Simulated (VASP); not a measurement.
CoO:

```xyz
2
Lattice="1.5055 0.8692 2.4399 -1.5055 0.8692 2.4399 0.0000 -1.7384 2.4399" Properties=species:S:1:pos:R:3 pbc="T T T"
Co    0.0000    0.0000    0.0000
O     0.0000    0.0000    3.6599
```

Base run:

| Item | Value |
| --- | --- |
| Program | VASP 6.6.1 |
| Functional | PBE |
| Potentials or basis | VASP PAW PBE potentials, release 64 (Co_sv, O) |
| Cutoff | 700 eV |
| k mesh | 11 × 11 × 11 |
| Occupations | fermi-dirac, width 0.05 eV |
| Spin | collinear spin, ferromagnetic start |
| Starting moments | [3.5, 0.0] μB |

Its results: pressure -1.5 GPa; net moment 2.90 μB per cell; site moments Co +2.50; O +0.29 μB.

Task: The run is repeated on the same cell with these changes: functional from PBE to PBEsol. What comes out?

Result: Pressure -10.1 GPa; net moment 2.93 μB per cell; site moments Co +2.52; O +0.31 μB.

PBEsol binds more tightly than PBE, so the same cell stands under less pressure.

Caveats: a cell with one magnetic atom can't hold antiferromagnetic order, which such compounds often take; the cell stands under tension (at least some runs); the PAW data sets were made with another functional, which shifts forces and pressure a little (at least some runs).

Wall times with 2 atoms in the input: PBE single point, 2.3 min; PBEsol single point, 3.5 min. They ran on one MPI rank of Intel Xeon Platinum 8488C (Sapphire Rapids). Launch command: `mpirun -np 1 vasp_std > vasp.out`. Each time covers all that its run computed. The hosts were shared with other jobs.
